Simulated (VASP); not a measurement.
Input of a VASP 6.6.1 run:

The input INCAR:

```
ALGO = Normal
EDIFF = 1E-7
EDIFFG = -0.08
ENCUT = 600
GGA = PE
GGA_COMPAT = F
IBRION = 2
ISIF = 3
ISMEAR = 0
LASPH = T
LCHARG = F
LREAL = F
LWAVE = F
NELM = 120
NELMIN = 4
NSW = 36
PREC = Accurate
SIGMA = 0.15
```

The input KPOINTS:

```
k-points
0
Gamma
  2 2 3
```

File POSCAR:

```
Mg2CdS3
1.0
    6.3426279400      0.0000000000      0.0000000000
   -3.1713139700      5.4928769200      0.0000000000
    0.0000000000      0.0000000000      3.6606389400
Mg Cd S
2 1 3
Direct
    0.3333333300      0.6666666700      0.5000000000
    0.6666666700      0.3333333300      0.5000000000
    0.0000000000      0.0000000000      0.5000000000
    0.5000000000      0.5000000000      0.0000000000
    0.5000000000      0.0000000000      0.0000000000
    0.0000000000      0.5000000000      0.0000000000
```

Potentials or basis: VASP PAW PBE potentials, release 64 (Mg, Cd, S).

Run with:

```bash
$ cat potpaw_PBE.64/Mg/POTCAR potpaw_PBE.64/Cd/POTCAR potpaw_PBE.64/S/POTCAR > POTCAR
$ mpirun -np 1 vasp_std > vasp.out
```

Problem. What does it give for the relaxed volume?

Solution. 22.22 Å³/atom.

Problem. Predict the space group after relaxing (to 0.1 Å).

Solution. P6/mmm (No. 191).

Final structure:
```
Mg Cd S
1.0
     6.68670    0.00000    0.00000
    -3.34335    5.79085    0.00000
     0.00000    0.00000    3.44341
Mg Cd S
2 1 3
Cartesian
  0.0000 3.8606 1.7217
  3.3434 1.9303 1.7217
  -3.3433 5.7909 1.7217
  1.6717 2.8954 0.0000
  0.0000 5.7909 0.0000
  -1.6717 2.8954 0.0000
```

Caveat: the k points lie up to 0.61 Å⁻¹ apart in the final cell.

The PBE cell relaxation behind this (6 atoms in its input) took 2.5 min of wall time on one MPI rank of Intel Xeon 8481C. The host was shared with other jobs, which can slow a run.
